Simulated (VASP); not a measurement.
Wanted: the native input for a VASP 6.6.1 run.

```yaml
Task: relaxation of cell and atoms
Functional: PBE
Potentials_or_basis: VASP PAW PBE potentials, release 64 (Si, F)
Cutoff: 600 eV
k_mesh: 12 × 12 × 6
Occupations: gaussian, width 0.02 eV
Spin: no spin polarisation
Dipole_correction: no
Further_INCAR_settings: ALGO = Normal; EDIFF = 1e-07; IBRION = 2; EDIFFG = -0.01; NSW = 100; ISIF = 3
```

The structure of SiF lies in POSCAR:

```
SiF
1.0
    3.9829839113      0.0000000000      0.0000000000
   -1.9914919557      3.4493652501      0.0000000000
    0.0000000000      0.0000000000      5.9816839869
Si F
2 2
Direct
    0.6666666667      0.3333333333      0.9421556743
    0.3333333333      0.6666666667      0.0578443257
    0.6666666667      0.3333333333      0.6702588247
    0.3333333333      0.6666666667      0.3297411753
```

The input as run:

INCAR

```
PREC = Accurate
ENCUT = 600
EDIFF = 1E-7
ISMEAR = 0
SIGMA = 0.02
LREAL = F
LASPH = T
NELM = 60
ALGO = Normal
ISIF = 3
LWAVE = F
LCHARG = F
GGA = PE
IBRION = 2
NSW = 100
EDIFFG = -0.01
```

KPOINTS

```
regular mesh
0
Gamma
  12 12 6
```

Potentials or basis: VASP PAW PBE potentials, release 64 (Si, F).

Run with:

```console
$ cat potpaw_PBE.64/Si/POTCAR potpaw_PBE.64/F/POTCAR > POTCAR
$ mpirun -np 1 vasp_std > vasp.out
```

Results of the run:

The relaxed volume is 20.49 Å³/atom. The relaxed cell is a = 3.966 Å, b = 3.966 Å, c = 6.017 Å, α = 90.00°, β = 90.00°, γ = 120.00°. The space group after relaxing (to 0.1 Å) is P-3m1 (No. 164), the energy gained by relaxing is 0.6 meV/atom and the ionic steps are 14. The pressure after relaxing is 0.0 GPa. The largest force after relaxing is 0.008 eV/Å and the band gap on the k mesh is 0.54 eV.

It took 8.7 min on 1 thread of AMD EPYC 9R45 (Zen 5), on a shared host, peak memory 0.27 GiB.
